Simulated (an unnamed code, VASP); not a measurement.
**TaNbW in VASP and in the unnamed code**

Contents of INCAR:

```
SYSTEM = TaNbW
PREC     = Accurate       ! precision mode
ENCUT    = 400            ! plane-wave cutoff, eV
EDIFF    = 1E-8           ! SCF threshold, eV
ISMEAR   = -1             ! smearing method
SIGMA    = 0.05           ! smearing width, eV
LREAL    = .FALSE.        ! projectors in reciprocal space
LASPH    = .TRUE.         ! aspherical terms in the spheres
NELM     = 120            ! most SCF steps
ALGO     = Normal         ! electronic algorithm
ISIF     = 2              ! what is computed and relaxed
LWAVE    = .FALSE.        ! write WAVECAR
LCHARG   = .FALSE.        ! write CHGCAR
LEFG     = .TRUE.       
NBANDS   = 26             ! bands
GGA_COMPAT= .FALSE.
```

Contents of KPOINTS:

```
regular mesh
0
G
  11 11 11
  0 0 0
```

The input POSCAR:

```
TaNbW
1.0
    0.0000000000      2.3371238900      6.8807441800
    1.6158218600      0.0000000000      6.8807441800
    1.6158218600      2.3371238900      0.0000000000
Ta Nb W
1 1 1
Direct
    0.6710551500      0.6710551500      0.3289448500
    0.9965620600      0.9965620600      0.0034379400
    0.3323857900      0.3323857900      0.6676142100
```

Input for the unnamed code:

```yaml
crystal:
  lattice:
    - [0.0, 2.33712389, 6.88074418]
    - [1.61582186, 0.0, 6.88074418]
    - [1.61582186, 2.33712389, 0.0]
  atoms:
    - { symbol: Ta, position: [0.67105515, 0.67105515, 0.32894485] }
    - { symbol: Nb, position: [0.99656206, 0.99656206, 0.00343794] }
    - { symbol: W, position: [0.33238579, 0.33238579, 0.66761421] }
kpoints:
  mp_grid: { grid: [11, 11, 11] }
scf:
  occupations: { method: fermi_dirac, width: 0.05 }
hamiltonian:
  xc: lda
  pseudopotentials: { kind: paw }
output:
  forces: true
  stress: true
  eigenvalues: true
  efg: { contact_densities: true }
  populations: true
  write_density: true
  write_potential: true
  elf: true
  volumetric_format: npy
```

Change from the starting cell: shortest bond scaled by 1, PAW files.

Alike in both runs: task electric field gradients; functional LDA; k mesh 11 × 11 × 11; occupations fermi-dirac, width 0.05 eV; no spin polarisation.

```csv
,VASP,unnamed code
version,VASP 6.6.1,unnamed code
potentials or method,"VASP PAW LDA potentials, release 64 (Ta_pv, Nb_sv, W_sv)","PAW with the unnamed code's default frozen-core files, scalar-relativistic"
plane-wave cutoff (eV),400,420
valence electrons in the cell,38,40
```

VASP gave:

| Property | Result |
| --- | --- |
| rms of the force components (eV/Å) | 0.050 |
| size of Vzz on the site where it differs most (V/Å²) | 68.2 |

Task: Which values does the unnamed code return?

Result: rms of the force components (eV/Å): 0.042; size of Vzz on the site where it differs most (V/Å²): 55.0.

LDA's correlation is that of Perdew and Zunger in VASP and of Perdew and Wang (1992) in the unnamed code. Atom by atom the forces differ by 0.018 eV/Å (rms over components). One of these differences is far larger than is usual between the two programs; its cause wasn't traced. VASP's potentials hold 38 valence electrons a cell and the unnamed code's 40, so a difference there can come from the potentials and not from the codes.

Neither program's run includes spin-orbit coupling.

How long it took:

|  | VASP | unnamed code |
| --- | --- | --- |
| wall time | not given | 22 s |
| run on | 1 core | 1 thread |
| processor | virtual AMD Turin | Intel Xeon Platinum 8488C (Sapphire Rapids) |
| launch command | `mpirun -np 1 vasp_std > vasp.out` | `dft run input.yaml --threads 1 --pin off --max-ram 3072MiB --backend cpu --events-out ev --progress --plain --runs-dir out` |

Each time is that of a single run on a host shared with other jobs, which can slow it. A run may also have computed things that aren't shown. The unnamed code was a development build. These times show the scale of the cost.
